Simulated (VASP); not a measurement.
Runs of VASP 6.6.1 on CaBr. The structure is that of space group P-6m2 (No. 187), or close to it. The cells are those of the table. 

```tsv
cell	gap on the mesh (eV)	pressure (GPa)
a = 3.949, b = 3.949, c = 4.377 Å, angles 90.0, 90.0, 120.0°, 2 atoms	none	(a)
a = 3.782, b = 3.782, c = 4.191 Å, angles 90.0, 90.0, 120.0°, 2 atoms	none	0.9
a = 4.013, b = 4.013, c = 4.447 Å, angles 90.0, 90.0, 120.0°, 2 atoms	none	-2.5
a = 3.817, b = 3.817, c = 4.230 Å, angles 90.0, 90.0, 120.0°, 2 atoms	none	0.1
```

Alike in all rows: task single point; level PBEsol; potentials or basis VASP PAW PBE potentials, release 64 (Ca_sv, Br); no spin polarisation; k mesh 9 × 9 × 7; cutoff (eV) 500; smearing methfessel-paxton 0.1 eV.

Question: Fill in the values left out.

Answer: (a) -1.8.

Caveats: the PAW data sets were made with another functional, which shifts forces and pressure a little; an odd number of electrons without spin polarisation forces a metal; a magnetic or distorted state may lie lower.

A k mesh can miss the band edges, and the runs leave out spin-orbit coupling on Br.

A gap of «none» marks levels without a gap at the run's occupations.

Run times: 4 timed runs behind this (PBEsol single point; inputs of 2 atoms) needed 26 to 50 s of wall time each, on one MPI rank of Intel Xeon (Emerald Rapids) or Intel Xeon 8481C. Launch command: `mpirun -np 1 vasp_std > vasp.out`. The hosts were shared, so the times are rough.
